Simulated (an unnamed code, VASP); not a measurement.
Two plane-wave programs on W4Se9

```
CELL_PARAMETERS angstrom
6.64000 0.00000 0.00000
-3.32000 5.75041 0.00000
0.00000 0.00000 16.15000
ATOMIC_POSITIONS crystal
W 0.02948 0.02063 0.15618
W 0.02945 0.50735 0.15625
W 0.52496 0.01183 0.15724
W 0.51671 0.50754 0.15619
Se 0.35801 0.17899 0.26146
Se 0.35951 0.17749 0.05200
Se 0.35814 0.67762 0.26145
Se 0.35946 0.68052 0.05205
Se 0.85882 0.17861 0.26148
Se 0.85631 0.17749 0.05203
Se 0.85861 0.67863 0.25436
Se 0.85872 0.67856 0.05562
Se 0.85611 0.67775 0.39367
```

Alike in both runs: functional PBE; dispersion D3(BJ); k mesh 3 × 3 × 1; occupations fermi-dirac, width 0.05 eV; no spin polarisation.

The unnamed code relaxed the structure, and its values are those at the end. VASP's run is a single point on that final structure, the one shown.

|  | VASP | unnamed code |
| --- | --- | --- |
| version | VASP 6.6.1 | unnamed code |
| potentials or method | VASP PAW PBE potentials, release 64 (W_sv, Se) | scalar-relativistic, plane waves, PAW |
| plane-wave cutoff (eV) | 400 | 420 |
| valence electrons in the cell | 110 | 200 |

The unnamed code gave:

| Property | Result |
| --- | --- |
| rms of the force components (eV/Å) | 0.006 |

Estimate VASP's values.

rms of the force components (eV/Å): 0.019.

VASP's potentials hold 110 valence electrons a cell and the unnamed code's 200, so a difference there can come from the potentials and not from the codes.

Neither program's run includes spin-orbit coupling.

Cost of the runs:

- unnamed code: 74 s of wall time on 4 threads of an AMD EPYC 7B13 (Zen 3), started by `dft run input.yaml --threads 4 --pin off --max-ram 10240MiB --backend cpu --events-out ev --progress --plain --runs-dir out`.

Each time is that of a single run on a shared host, so it is rough. The unnamed code's time covers its whole relaxation, of 13 steps. The unnamed code was a development build.
